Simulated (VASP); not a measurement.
A run of VASP 6.6.1 is set up as follows.

File INCAR:

```
PREC     = Accurate       # precision mode
ENCUT    = 520            # plane-wave cutoff, eV
EDIFF    = 1E-6           # SCF threshold, eV
ISMEAR   = 0              # smearing method
SIGMA    = 0.1            # smearing width, eV
LREAL    = F              # projectors in reciprocal space
LASPH    = T              # aspherical terms in the spheres
NELM     = 100            # most SCF steps
ALGO     = Fast           # electronic algorithm
ISIF     = 2              # what is computed and relaxed
LWAVE    = F              # write WAVECAR
LCHARG   = F              # write CHGCAR
GGA      = PE             # functional
NBANDS   = 30             # bands
```

The input KPOINTS:

```
regular mesh
0
Gamma
  6 6 4
```

Contents of POSCAR:

```
K
1.0
    4.4721878643     -4.4647089847      0.0000000000
    4.4721878643      4.4647089847      0.0000000000
    0.0000000000      0.0000000000     11.6456492809
K
5
Direct
    0.5000000000      0.0000000000      0.3087858463
    0.0000000000      0.5000000000      0.6912141537
    0.0000000000      0.5000000000      0.3087858463
    0.5000000000      0.0000000000      0.6912141537
    0.0000000000      0.0000000000      0.0000000000
```

Potentials or basis: VASP PAW PBE potentials, release 64 (K_sv).

The run is started by

```bash
$ cat potpaw_PBE.64/K_sv/POTCAR > POTCAR
$ mpirun -np 1 vasp_std > vasp.out
```

(1) Estimate the pressure.

(2) Estimate the band gap on the k mesh.

Answers

(1) -0.2 GPa.

(2) zero (an odd number of electrons rules out a gap without spin polarisation).

Cost: the PBE single point behind this (5 atoms in its input) took 13 min on one MPI rank of Intel Xeon Platinum 8259CL (Skylake/Cascade Lake). The host was shared, so the time is rough.
